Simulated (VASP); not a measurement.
# Si3N4 (P6_3/m) in VASP: further runs, part 2 of 2

VASP 6.6.1. The steps go on from the part before.

## Step 3: Single point, PBE

The input, INCAR:

```
SYSTEM = Si3N4
  PREC = Accurate
  ENCUT = 600
  EDIFF = 1E-6
  ISMEAR = -1
  SIGMA = 0.01
  LREAL = Auto
  LASPH = .TRUE.
  NELM = 120
  ALGO = Normal
  ISIF = 2
  LWAVE = .FALSE.
  LCHARG = .FALSE.
  GGA = PE
  NBANDS = 123
  GGA_COMPAT = .FALSE.
```

The input, KPOINTS:

```
regular mesh
0
G
  1 1 4
  0 0 0
```

The input, POSCAR:

```
Si3N4
1.0
   11.4950825000      6.6366889800      0.0000000000
  -11.4950825000      6.6366889800      0.0000000000
    0.0000000000      0.0000000000      2.9261389975
Si N
18 24
Direct
    0.0186959367      0.8062925367      0.7500000000
    0.3520292700      0.4729592033      0.7500000000
    0.6853626033      0.1396258700      0.7500000000
    0.2124034000      0.0186959367      0.2500000000
    0.5457367333      0.6853626033      0.2500000000
    0.8790700667      0.3520292700      0.2500000000
    0.1396258700      0.4542632667      0.2500000000
    0.4729592033      0.1209299333      0.2500000000
    0.8062925367      0.7875966000      0.2500000000
    0.1937074633      0.2124034000      0.7500000000
    0.5270407967      0.8790700667      0.7500000000
    0.8603741300      0.5457367333      0.7500000000
    0.1209299333      0.6479707300      0.7500000000
    0.4542632667      0.3146373967      0.7500000000
    0.7875966000      0.9813040633      0.7500000000
    0.3146373967      0.8603741300      0.2500000000
    0.6479707300      0.5270407967      0.2500000000
    0.9813040633      0.1937074633      0.2500000000
    0.0000000000      0.6666666667      0.7500000000
    0.3333333333      0.3333333333      0.7500000000
    0.6666666667      0.0000000000      0.7500000000
    0.0000000000      0.3333333333      0.2500000000
    0.3333333333      0.0000000000      0.2500000000
    0.6666666667      0.6666666667      0.2500000000
    0.2130568067      0.4569382300      0.7500000000
    0.5463901400      0.1236048967      0.7500000000
    0.8797234733      0.7902715633      0.7500000000
    0.0894519100      0.8797234733      0.2500000000
    0.4227852433      0.5463901400      0.2500000000
    0.7561185767      0.2130568067      0.2500000000
    0.1236048967      0.5772147567      0.2500000000
    0.4569382300      0.2438814233      0.2500000000
    0.7902715633      0.9105480900      0.2500000000
    0.2097284367      0.0894519100      0.7500000000
    0.5430617700      0.7561185767      0.7500000000
    0.8763951033      0.4227852433      0.7500000000
    0.1202765267      0.2097284367      0.2500000000
    0.4536098600      0.8763951033      0.2500000000
    0.7869431933      0.5430617700      0.2500000000
    0.2438814233      0.7869431933      0.7500000000
    0.5772147567      0.4536098600      0.7500000000
    0.9105480900      0.1202765267      0.7500000000
```

Potentials or basis: VASP PAW PBE potentials, release 64 (Si, N).

Started as:

```bash
$ cat potpaw_PBE.64/Si/POTCAR potpaw_PBE.64/N/POTCAR > POTCAR
$ mpirun -np 1 vasp_std > vasp.out
```

OUTCAR:

```text
SYSTEM = Si3N4
   PREC = Accurate
   ENCUT = 600
   EDIFF = 1E-6
   ISMEAR = -1
   LREAL = Auto
   LASPH = .TRUE.
   NELM = 120
   ISIF = 2
   GGA = PE

 ion  position               nearest neighbor table
   1  0.019  0.806  0.750-  19 1.74  27 1.75  28 1.75  28 1.75  13 3.02  12 3.02   9 3.07   9 3.07
                             4 3.07   4 3.07
   2  0.352  0.473  0.750-  20 1.74  25 1.75  29 1.75  29 1.75  14 3.02  10 3.02   7 3.07   7 3.07
                             5 3.07   5 3.07
[... 614 lines left out ...]
  Total       -1.3382035     -1.3382035     -0.3515137     -0.0000002      0.0000000      0.0000000
  in kB       -4.8022441     -4.8022441     -1.2614334     -0.0000006      0.0000000      0.0000000
  external PRESSURE =      -3.6219739 kB  Pullay stress =       0.0000000 kB

 VOLUME and BASIS-vectors are now :
 -----------------------------------------------------------------------------
  energy-cutoff  :      600.00
  volume of cell :      446.47
      direct lattice vectors                 reciprocal lattice vectors
    11.495082500  6.636688980  0.000000000     0.043496861  0.075338772  0.000000000
   -11.495082500  6.636688980  0.000000000    -0.043496861  0.075338772  0.000000000
     0.000000000  0.000000000  2.926138997     0.000000000  0.000000000  0.341747265

 POSITION                                       TOTAL-FORCE (eV/Angst)
 -----------------------------------------------------------------------------------
     -9.05349      5.47519      2.19460        -0.002203      0.014681      0.000000
     -1.39010      5.47519      2.19460        -0.002203      0.014681     -0.000000
      6.27329      5.47519      2.19460        -0.002203      0.014681      0.000000
      2.22668      1.53373      0.73153        -0.013815      0.005433      0.000000
     -1.60501      8.17042      0.73153        -0.013815      0.005433     -0.000000
      6.05838      8.17042      0.73153        -0.013815      0.005433      0.000000
[... 34 lines left out ...]
      1.42085      6.84126      2.19460         0.004614      0.017238     -0.000000
      9.08424      6.84126      2.19460         0.004614      0.017238     -0.000000
 -----------------------------------------------------------------------------------
    total drift:                                0.000000     -0.000000     -0.000000

  FREE ENERGIE OF THE ION-ELECTRON SYSTEM (eV)
  ---------------------------------------------------
  free  energy   TOTEN  =      -343.5223681048 eV

  energy  without entropy=     -343.5223681048  energy(sigma->0) =     -343.52236810
```

OSZICAR:

```text
N       E                     dE             d eps       ncg     rms          rms(c)
DAV:   1     0.102667211629E+04    0.10267E+04   -0.10401E+05   746   0.162E+03
DAV:   2    -0.297766463413E+03   -0.13244E+04   -0.12750E+04   915   0.336E+02
DAV:   3    -0.390733206383E+03   -0.92967E+02   -0.92310E+02   884   0.949E+01
DAV:   4    -0.392811230036E+03   -0.20780E+01   -0.20693E+01   932   0.139E+01
DAV:   5    -0.392860250137E+03   -0.49020E-01   -0.48940E-01   876   0.210E+00    0.500E+01
DAV:   6    -0.343769218990E+03    0.49091E+02   -0.19731E+02   860   0.354E+01    0.219E+01
DAV:   7    -0.343645900685E+03    0.12332E+00   -0.92976E+00   916   0.865E+00    0.105E+01
DAV:   8    -0.343516697220E+03    0.12920E+00   -0.54349E-01   876   0.230E+00    0.376E+00
DAV:   9    -0.343514398404E+03    0.22988E-02   -0.11374E-01   884   0.107E+00    0.519E-01
DAV:  10    -0.343519265121E+03   -0.48667E-02   -0.11634E-02   900   0.294E-01    0.321E-01
DAV:  11    -0.343522227364E+03   -0.29622E-02   -0.36161E-03   804   0.196E-01    0.567E-02
DAV:  12    -0.343522286912E+03   -0.59547E-04   -0.12919E-04   940   0.349E-02    0.205E-02
DAV:  13    -0.343522356877E+03   -0.69965E-04   -0.67719E-05   804   0.196E-02    0.110E-02
DAV:  14    -0.343522366140E+03   -0.92637E-05   -0.83857E-06   844   0.712E-03    0.378E-03
DAV:  15    -0.343522368241E+03   -0.21008E-05   -0.35486E-06   636   0.450E-03    0.153E-03
DAV:  16    -0.343522368105E+03    0.13644E-06   -0.15427E-07   508   0.137E-03
   1 F= -.34352237E+03 E0= -.34352237E+03  d E =-.979164E-12
```

stdout:

```text
POSCAR found type information on POSCAR SiN
 POSCAR found :  2 types and      42 ions
 scaLAPACK will be used
 LDA part: xc-table for (Slater+PW92), standard interpolation
 POSCAR, INCAR and KPOINTS ok, starting setup
 FFT: planning ... GRIDC
 FFT: planning ... GRID_SOFT
 FFT: planning ... GRID
 WAVECAR not read
 entering main loop
```

Run time: 9.4 min. Hardware: 1 thread of Oxide Virtual Turin-like, shared host; peak memory 0.6 GiB.

Results:

```yaml
Free_energy: -343.5224 eV
Pressure: -0.4 GPa
Largest_force: 0.018 eV/Å
Band_gap_on_the_k_mesh: 4.31 eV
```

Forces on the atoms (eV/Å):
```
Si  -0.002  0.015  0.000
Si  -0.002  0.015  0.000
Si  -0.002  0.015  0.000
Si  -0.014  0.005  0.000
Si  -0.014  0.005  0.000
Si  -0.014  0.005  0.000
Si   0.012  0.009  0.000
Si   0.012  0.009  0.000
Si   0.012  0.009  0.000
Si  -0.012 -0.009  0.000
Si  -0.012 -0.009  0.000
Si  -0.012 -0.009  0.000
Si   0.014 -0.005  0.000
Si   0.014 -0.005  0.000
Si   0.014 -0.005  0.000
Si   0.002 -0.015  0.000
Si   0.002 -0.015  0.000
Si   0.002 -0.015  0.000
N    0.000  0.000  0.000
N    0.000  0.000  0.000
N    0.000  0.000  0.000
N    0.000  0.000  0.000
N    0.000  0.000  0.000
N    0.000  0.000  0.000
N   -0.017 -0.005  0.000
N   -0.017 -0.005  0.000
N   -0.017 -0.005  0.000
N   -0.005 -0.017  0.000
N   -0.005 -0.017  0.000
N   -0.005 -0.017  0.000
N   -0.013  0.013  0.000
N   -0.013  0.013  0.000
N   -0.013  0.013  0.000
N    0.013 -0.013  0.000
N    0.013 -0.013  0.000
N    0.013 -0.013  0.000
N    0.017  0.005  0.000
N    0.017  0.005  0.000
N    0.017  0.005  0.000
N    0.005  0.017  0.000
N    0.005  0.017  0.000
N    0.005  0.017  0.000
```

Caveat: the k points lie up to 0.55 Å⁻¹ apart. A k mesh can miss the band edges.
